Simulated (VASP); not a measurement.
# BeS (R3m) in VASP: notebook

BeS is run at these levels: r2SCAN; tasks: single point.

Program: VASP 6.6.1. These are calculated values, not measurements. Logs are shortened: lines on timing, memory, paths and dates and some standing lists are left out, and cuts for length are marked.

## (1) The cell of the first run

The structure is trigonal, space group R3m (No. 160). Conventional cell: a = 3.374 Å, b = 3.374 Å, c = 8.496 Å, α = 90.00°, β = 90.00°, γ = 120.00°. Within 2.8 Å of Be (site symmetry 3m) lie 4 S at 2.08 to 2.11 Å. S (site symmetry 3m) has 4 Be at 2.08 to 2.11 Å within 2.8 Å.

## (2) Single point, r2SCAN (epitaxial 111 strain -2.0%)

The input, POSCAR:

```
BeS
1.0
    0.0446385430      2.4302586488      2.4302586488
    2.4302586488      0.0446385430      2.4302586488
    2.4302586488      2.4302586488      0.0446385430
Be S
1 1
Direct
    0.0009896310      0.0009896310      0.0009896310
    0.2490103690      0.2490103690      0.2490103690
```

The input, INCAR.step1:

```
ALGO     = Normal         # electronic algorithm
EDIFF    = 1E-4           # SCF threshold, eV
ENCUT    = 520            # plane-wave cutoff, eV
GGA      = PE             # functional
ISMEAR   = 0              # smearing method
LASPH    = T              # aspherical terms in the spheres
LCHARG   = F              # write CHGCAR
LREAL    = F              # projectors in reciprocal space
LWAVE    = T              # write WAVECAR
NBANDS   = 11             # bands
NELM     = 100            # most SCF steps
PREC     = Accurate       # precision mode
SIGMA    = 0.01           # smearing width, eV
```

The input, INCAR.step2:

```
ALGO     = Normal         # electronic algorithm
EDIFF    = 1E-7           # SCF threshold, eV
ENCUT    = 520            # plane-wave cutoff, eV
ISIF     = 2              # what is computed and relaxed
ISMEAR   = 0              # smearing method
ISTART   = 1            
LASPH    = T              # aspherical terms in the spheres
LCHARG   = F              # write CHGCAR
LMIXTAU  = T            
LREAL    = F              # projectors in reciprocal space
LWAVE    = F              # write WAVECAR
METAGGA  = R2SCAN         # meta-GGA
NBANDS   = 11             # bands
NELM     = 100            # most SCF steps
PREC     = Accurate       # precision mode
SIGMA    = 0.01           # smearing width, eV
```

The input, KPOINTS:

```
k-points
0
Gamma
  10 10 10
```

Potentials or basis: VASP PAW PBE potentials, release 64 (Be, S).

Command:

```bash
cat potpaw_PBE.64/Be/POTCAR potpaw_PBE.64/S/POTCAR > POTCAR
cp INCAR.step1 INCAR
mpirun -np 1 vasp_std > vasp.out
cp INCAR.step2 INCAR
mpirun -np 1 vasp_std > vasp.out
```

OUTCAR:

```text
EDIFF = 1E-7
   ENCUT = 520
   ISIF = 2
   ISMEAR = 0
   ISTART = 1
   LASPH = T
   LREAL = F
   METAGGA = R2SCAN
   NELM = 100
   PREC = Accurate

 ion  position               nearest neighbor table
   1  0.001  0.001  0.001-   2 2.08   2 2.08   2 2.08   2 2.11
   2  0.249  0.249  0.249-   1 2.08   1 2.08   1 2.08   1 2.11

  LATTYP: Found a trigonal (rhomboedric) cell.
 ALAT       =     3.4371946118
 COS(alpha) =     0.5182803879

  Lattice vectors:

 A1 = (   0.0446385430,   2.4302586488,   2.4302586488)
 A2 = (   2.4302586488,   0.0446385430,   2.4302586488)
 A3 = (   2.4302586488,   2.4302586488,   0.0446385430)

Analysis of symmetry for initial positions (statically):
=====================================================================
 Subroutine PRICEL returns:
 Original cell was already a primitive cell.

 Routine SETGRP: Setting up the symmetry group for a
 trigonal (rhombohedral) supercell.

 Subroutine GETGRP returns: Found  6 space group operations
 (whereof  6 operations were pure point group operations)
 out of a pool of 12 trial point group operations.

The static configuration has the point symmetry C_3v.

Analysis of symmetry for dynamics (positions and initial velocities):
=====================================================================
 Subroutine PRICEL returns:
 Original cell was already a primitive cell.

 Routine SETGRP: Setting up the symmetry group for a
 trigonal (rhombohedral) supercell.

 Subroutine GETGRP returns: Found  6 space group operations
 (whereof  6 operations were pure point group operations)
 out of a pool of 12 trial point group operations.

The dynamic configuration has the point symmetry C_3v.

 Subroutine INISYM returns: Found  6 space group operations
 (whereof  6 operations are pure point group operations),
 and found     1 'primitive' translations

----------------------------------------------------------------------------------------

                                     Primitive cell

  volume of cell :      27.9161

  direct lattice vectors                    reciprocal lattice vectors
     0.044638543  2.430258649  2.430258649    -0.211496443  0.207681782  0.207681782
     2.430258649  0.044638543  2.430258649     0.207681782 -0.211496443  0.207681782
     2.430258649  2.430258649  0.044638543     0.207681782  0.207681782 -0.211496443

  length of vectors
     3.437194612  3.437194612  3.437194612     0.361931195  0.361931195  0.361931195

  position of ions in fractional coordinates (direct lattice)
     0.000989631  0.000989631  0.000989631
[... 83 lines left out ...]
   NFREE  =      0    steps in history (QN), initial steepest desc. (CG)
   ISIF   =      2    stress and relaxation
   ISYM   =      2    0-nonsym 1-usesym 2-fastsym
   POTIM  = 0.5000    time-step for ionic-motion
   TEBEG  =    0.0;   TEEND  =   0.0 temperature during run
   PSTRESS=    0.0 pullay stress
   NELECT =       8.0000    total number of electrons
   NUPDOWN=      -1.0000    fix difference up-down
   EMIN   =  10.00;   EMAX   =-10.00  energy-range for DOS
   EFERMI =   0.00;   METHOD = LEGACY
   ISMEAR =     0;   SIGMA  =   0.01  broadening in eV -4-tet -1-fermi 0-gaus
   EFERMI_NEDOS =   21; number of points for ismear=-14 and -15
   IALGO  =     38    algorithm
   IMIX   =      4    mixing-type and parameters
     AMIX     =   0.40;   BMIX     =  1.00
     AMIX_MAG =   1.60;   BMIX_MAG =  1.00
  volume/ion in A,a.u.               =      13.96        94.19
  Fermi-wavevector in a.u.,A,eV,Ry     =   1.079327  2.039632 15.850062  1.164947
  Thomas-Fermi vector in A             =   2.215289
   LORBIT       =      0    0 simple, 1 ext, 2 COOP (PROOUT), +10 PAW based schemes
   METAGGA = R2SCAN    functional components
   LHFCALC =     F    Hartree Fock is set to
   AEXX    =    0.0000 exact exchange contribution
   IVDW    =     0    specifies the selected vdW correction
   LEPSILON=     F    determine dielectric tensor
   LRPA    =     F    only Hartree local field effects (RPA)
 non-spin polarized calculation
 Gauss-broadening in eV      SIGMA  =   0.01
  energy-cutoff  :      520.00
  volume of cell :       27.92
 maximum number of plane-waves:       773
 NGX is ok and might be reduce to    28
   NGX = 13   NGY = 13   NGZ = 13

 number of electron       8.0000000 magnetization

 Free energy of the ion-electron system (eV)
  ---------------------------------------------------
  ext. energy  EPLUGINS =         0.00000000
  ---------------------------------------------------
  free energy    TOTEN  =       -14.76690308 eV

  energy without entropy =      -14.76690308  energy(sigma->0) =      -14.76690308

 E-fermi :   4.3607     XC(G=0): -10.2770

 val. band max:        4.2767041005   @ k =   0.0000   0.0000   0.0000
 cond. band min:       7.7061066095   @ k =   0.5000   0.5000   0.0000
 fundamental gap:      3.4294025090
 Fermi energy:         4.3606505477

 k-point     1 :       0.0000    0.0000    0.0000
  band No.  band energies     occupation
      1     -10.2549      2.00000
      2       4.0351      2.00000
      3       4.2767      2.00000
      4       4.2767      2.00000
      5      10.0921      0.00000
      6      10.5680      0.00000
      7      10.5680      0.00000
      8      11.1781      0.00000
      9      17.6652      0.00000
     10      17.6652      0.00000
     11      20.2907      0.00000
[... 309 lines left out ...]
 k-point    24 :       0.4000    0.3000   -0.0000
  band No.  band energies     occupation
      1      -8.5268      2.00000
      2      -0.1607      2.00000
      3       1.6978      2.00000
      4       1.7675      2.00000
      5       8.6959      0.00000
      6      10.6170      0.00000
      7      15.2105      0.00000
      8      15.4572      0.00000
      9      19.2821      0.00000
     10      20.3994      0.00000
     11      22.3595      0.00000

 [... further k-points ...]
[... 5 lines left out ...]
  --------------------------------------------------------------------------------------
  -------------------------------------------------------------------------------------
  Total        0.6513276      0.6513276      0.6513276     -0.2975283     -0.2975283     -0.2975283
  in kB       37.3813270     37.3813270     37.3813270    -17.0758938    -17.0758938    -17.0758938
  external PRESSURE =      37.3813270 kB  Pullay stress =       0.0000000 kB

 VOLUME and BASIS-vectors are now :
 -----------------------------------------------------------------------------
  energy-cutoff  :      520.00
  volume of cell :       27.92
      direct lattice vectors                 reciprocal lattice vectors
     0.044638543  2.430258649  2.430258649    -0.211496443  0.207681782  0.207681782
     2.430258649  0.044638543  2.430258649     0.207681782 -0.211496443  0.207681782
     2.430258649  2.430258649  0.044638543     0.207681782  0.207681782 -0.211496443

 POSITION                                       TOTAL-FORCE (eV/Angst)
 -----------------------------------------------------------------------------------
      0.00485      0.00485      0.00485        -0.000491     -0.000491     -0.000491
      1.22143      1.22143      1.22143         0.000491      0.000491      0.000491
 -----------------------------------------------------------------------------------
    total drift:                                0.000014      0.000014      0.000014

  FREE ENERGIE OF THE ION-ELECTRON SYSTEM (eV)
  ---------------------------------------------------
  free  energy   TOTEN  =       -14.7669030846 eV

  energy  without entropy=      -14.7669030846  energy(sigma->0) =      -14.76690308
```

OSZICAR.step1:

```text
N       E                     dE             d eps       ncg     rms          rms(c)
DAV:   1     0.203770838913E+02    0.20377E+02   -0.38643E+03  2560   0.620E+02
DAV:   2    -0.899306949916E+01   -0.29370E+02   -0.27908E+02  3373   0.117E+02
DAV:   3    -0.101747330865E+02   -0.11817E+01   -0.11793E+01  3375   0.232E+01
DAV:   4    -0.101815449509E+02   -0.68119E-02   -0.68106E-02  3142   0.201E+00
DAV:   5    -0.101815983054E+02   -0.53355E-04   -0.53354E-04  3326   0.174E-01    0.585E+00
DAV:   6    -0.100370573791E+02    0.14454E+00   -0.11630E-01  3012   0.167E+00    0.397E+00
DAV:   7    -0.999198885753E+01    0.45069E-01   -0.12935E-01  3234   0.190E+00    0.983E-01
DAV:   8    -0.999310637690E+01   -0.11175E-02   -0.68592E-03  3213   0.442E-01    0.157E-01
DAV:   9    -0.999318344193E+01   -0.77065E-04   -0.51140E-04  3146   0.144E-01
   1 F= -.99931834E+01 E0= -.99931834E+01  d E =-.665644E-63
```

Wall time 2 min (1 thread of Intel Xeon 6975P-C, shared host); peak memory 0.18 GiB.

Results:

```yaml
Free_energy: -14.7669 eV
Pressure: 3.7 GPa
Band_gap_on_the_k_mesh: 3.43 eV, indirect (least direct gap 5.82 eV)
```

Levels at points of the mesh, in eV from the valence-band top:
| k point | band 2 | band 3 | band 4 | band 5 | band 6 | band 7 |
| --- | --- | --- | --- | --- | --- | --- |
| (0.00, 0.00, 0.00) | -0.24 | 0.00 | 0.00 | 5.82 | 6.29 | 6.29 |
| (0.50, 0.00, 0.00) | -6.18 | -1.27 | -1.17 | 6.01 | 6.91 | 7.10 |
| (0.50, 0.50, 0.00) | -5.39 | -2.99 | -2.75 | 3.43 | 5.30 | 13.87 |
| (0.50, 0.50, 0.50) | -6.21 | -1.01 | -1.01 | 6.34 | 7.20 | 7.20 |

Caveat: the cell differs from its parent crystal (epitaxial 111 strain -2.0%); the PAW data sets were made with another functional, which shifts forces and pressure a little. A k mesh can miss the band edges.

## (3) Single point, r2SCAN (epitaxial 111 strain -1.0%)

The input, POSCAR:

```
BeS
1.0
    0.0220824410      2.4320456090      2.4320456090
    2.4320456090      0.0220824410      2.4320456090
    2.4320456090      2.4320456090      0.0220824410
Be S
1 1
Direct
    0.0004606679      0.0004606679      0.0004606679
    0.2495393321      0.2495393321      0.2495393321
```

The input, INCAR.step1:

```
SYSTEM = BeS
  ALGO = Normal
  EDIFF = 1E-4
  ENCUT = 520
  GGA = PE
  ISMEAR = 0
  LASPH = .TRUE.
  LCHARG = .FALSE.
  LREAL = .FALSE.
  LWAVE = .TRUE.
  NBANDS = 11
  NELM = 80
  PREC = Accurate
  SIGMA = 0.01
```

The input, INCAR.step2:

```
SYSTEM = BeS
  ALGO = Normal
  EDIFF = 1E-6
  ENCUT = 520
  ISIF = 2
  ISMEAR = 0
  ISTART = 1
  LASPH = .TRUE.
  LCHARG = .FALSE.
  LMIXTAU = .TRUE.
  LREAL = .FALSE.
  LWAVE = .FALSE.
  METAGGA = R2SCAN
  NBANDS = 11
  NELM = 80
  PREC = Accurate
  SIGMA = 0.01
```

The input, KPOINTS:

```
k-points
0
G
  10 10 10
  0 0 0
```

Potentials or basis: VASP PAW PBE potentials, release 64 (Be, S).

Command:

```bash
cat potpaw_PBE.64/Be/POTCAR potpaw_PBE.64/S/POTCAR > POTCAR
cp INCAR.step1 INCAR
mpirun -np 1 vasp_std > vasp.out
cp INCAR.step2 INCAR
mpirun -np 1 vasp_std > vasp.out
```

It took 100 s on 1 thread of Intel Xeon 6975P-C, shared host; peak memory 0.18 GiB.

The run converged. Its results:

```yaml
Free_energy: -14.7814 eV
Pressure: 2.0 GPa
Band_gap_on_the_k_mesh: 3.52 eV, indirect (least direct gap 6.06 eV)
```

Stress tensor (GPa, compression positive):
```
 1.97 -0.82 -0.82
-0.82  1.97 -0.82
-0.82 -0.82  1.97
```

Levels at points of the mesh, in eV from the valence-band top:
| k point | band 1 | band 2 | band 3 | band 4 | band 5 | band 6 | band 7 | band 8 | band 9 |
| --- | --- | --- | --- | --- | --- | --- | --- | --- | --- |
| (0.00, 0.00, 0.00) | -14.37 | -0.11 | 0.00 | 0.00 | 6.06 | 6.28 | 6.28 | 6.73 | 13.40 |
| (0.50, 0.00, 0.00) | -12.66 | -6.03 | -1.15 | -1.10 | 6.04 | 7.03 | 7.13 | 12.03 | 15.56 |
| (0.50, 0.50, 0.00) | -12.10 | -5.25 | -2.83 | -2.71 | 3.52 | 5.35 | 13.83 | 13.89 | 16.80 |
| (0.50, 0.50, 0.50) | -12.74 | -6.04 | -1.03 | -1.03 | 6.20 | 7.17 | 7.17 | 12.11 | 15.65 |

Caveat: the cell differs from its parent crystal (epitaxial 111 strain -1.0%); the PAW data sets were made with another functional, which shifts forces and pressure a little. A k mesh can miss the band edges.

## (4) Single point, r2SCAN (epitaxial 111 strain +1.0%)

The input, POSCAR:

```
BeS
1.0
   -0.0219892001      2.4366600925      2.4366600925
    2.4366600925     -0.0219892001      2.4366600925
    2.4366600925      2.4366600925     -0.0219892001
Be S
1 1
Direct
   -0.0004183683     -0.0004183683     -0.0004183683
    0.2504183683      0.2504183683      0.2504183683
```

The input, INCAR.step1:

```
PREC = Accurate
ENCUT = 520
ISMEAR = 0
SIGMA = 0.01
LREAL = F
LASPH = T
NELM = 60
NBANDS = 11
GGA = PE
ALGO = Normal
EDIFF = 1E-4
LWAVE = T
LCHARG = F
```

The input, INCAR.step2:

```
PREC = Accurate
ENCUT = 520
EDIFF = 1E-6
ISMEAR = 0
SIGMA = 0.01
LREAL = F
LASPH = T
NELM = 60
ALGO = Normal
ISIF = 2
LWAVE = F
LCHARG = F
METAGGA = R2SCAN
LMIXTAU = T
NBANDS = 11
ISTART = 1
```

The input, KPOINTS:

```
Automatic mesh
0
Gamma
  10 10 10
```

Command:

```bash
cat potpaw_PBE.64/Be/POTCAR potpaw_PBE.64/S/POTCAR > POTCAR
cp INCAR.step1 INCAR
mpirun -np 1 vasp_std > vasp.out
cp INCAR.step2 INCAR
mpirun -np 1 vasp_std > vasp.out
```

Wall time 1.9 min (1 thread of Intel Xeon 6975P-C, shared host); peak memory 0.18 GiB.

It converged, with:

```
Free energy            : -14.7834 eV
Pressure               : -1.3 GPa
Band gap on the k mesh : 3.57 eV, indirect (least direct gap 6.15 eV)
```

Stress tensor (GPa, compression positive):
```
-1.28  0.76  0.76
 0.76 -1.28  0.76
 0.76  0.76 -1.28
```

Levels at points of the mesh, in eV from the valence-band top:
```
           k point  band 1  band 2  band 3  band 4  band 5  band 6  band 7  band 8  band 9
(0.00, 0.00, 0.00)  -14.17   -0.09   -0.09    0.00    6.15    6.15    6.20    6.50   13.31
(0.50, 0.00, 0.00)  -12.59   -5.84   -1.08   -1.04    5.97    7.06    7.16   11.87   15.38
(0.50, 0.50, 0.00)  -12.02   -5.11   -2.74   -2.62    3.57    5.35   13.54   13.60   16.32
(0.50, 0.50, 0.50)  -12.51   -5.83   -1.15   -1.15    5.82    7.02    7.02   11.80   15.61
```

Caveat: the cell differs from its parent crystal (epitaxial 111 strain +1.0%); the PAW data sets were made with another functional, which shifts forces and pressure a little. A k mesh can miss the band edges.

## (5) Single point, r2SCAN (epitaxial 111 strain +2.0%)

The input, POSCAR:

```
BeS
1.0
   -0.0439116223      2.4390807326      2.4390807326
    2.4390807326     -0.0439116223      2.4390807326
    2.4390807326      2.4390807326     -0.0439116223
Be S
1 1
Direct
   -0.0007921411     -0.0007921411     -0.0007921411
    0.2507921411      0.2507921411      0.2507921411
```

The input, INCAR.step1:

```
PREC     = Accurate       # precision mode
ENCUT    = 520            # plane-wave cutoff, eV
ISMEAR   = 0              # smearing method
SIGMA    = 0.01           # smearing width, eV
LREAL    = False          # projectors in reciprocal space
LASPH    = True           # aspherical terms in the spheres
NELM     = 80             # most SCF steps
NBANDS   = 11             # bands
GGA      = PE             # functional
ALGO     = Normal         # electronic algorithm
EDIFF    = 1E-4           # SCF threshold, eV
LWAVE    = True           # write WAVECAR
LCHARG   = False          # write CHGCAR
```

The input, INCAR.step2:

```
PREC     = Accurate       # precision mode
ENCUT    = 520            # plane-wave cutoff, eV
EDIFF    = 1E-6           # SCF threshold, eV
ISMEAR   = 0              # smearing method
SIGMA    = 0.01           # smearing width, eV
LREAL    = False          # projectors in reciprocal space
LASPH    = True           # aspherical terms in the spheres
NELM     = 80             # most SCF steps
ALGO     = Normal         # electronic algorithm
ISIF     = 2              # what is computed and relaxed
LWAVE    = False          # write WAVECAR
LCHARG   = False          # write CHGCAR
METAGGA  = R2SCAN         # meta-GGA
LMIXTAU  = True         
NBANDS   = 11             # bands
ISTART   = 1
```

KPOINTS is that of step 4.

Command:

```bash
cat potpaw_PBE.64/Be/POTCAR potpaw_PBE.64/S/POTCAR > POTCAR
cp INCAR.step1 INCAR
mpirun -np 1 vasp_std > vasp.out
cp INCAR.step2 INCAR
mpirun -np 1 vasp_std > vasp.out
```

It took 1.9 min on 1 thread of Intel Xeon 6975P-C, shared host; peak memory 0.18 GiB.

It converged, with:

* Free energy: -14.7721 eV
* Pressure: -2.7 GPa
* Band gap on the k mesh: 3.54 eV, indirect (least direct gap 5.98 eV)

Forces on the atoms (eV/Å):
```
Be  -0.002 -0.002 -0.002
S    0.002  0.002  0.002
```

Stress tensor (GPa, compression positive):
```
-2.70  1.45  1.45
 1.45 -2.70  1.45
 1.45  1.45 -2.70
```

Levels at points of the mesh, in eV from the valence-band top:
```csv
k point,band 2,band 3,band 4,band 5,band 6,band 7
"(0.00, 0.00, 0.00)",-0.17,-0.17,0.00,5.98,6.05,6.05
"(0.50, 0.00, 0.00)",-5.80,-1.09,-1.03,5.89,6.98,7.20
"(0.50, 0.50, 0.00)",-5.08,-2.78,-2.56,3.54,5.32,13.30
"(0.50, 0.50, 0.50)",-5.77,-1.25,-1.25,5.60,6.91,6.91
```

Caveat: the cell differs from its parent crystal (epitaxial 111 strain +2.0%); the PAW data sets were made with another functional, which shifts forces and pressure a little. A k mesh can miss the band edges.

(Part 1 of 2 ends here.)
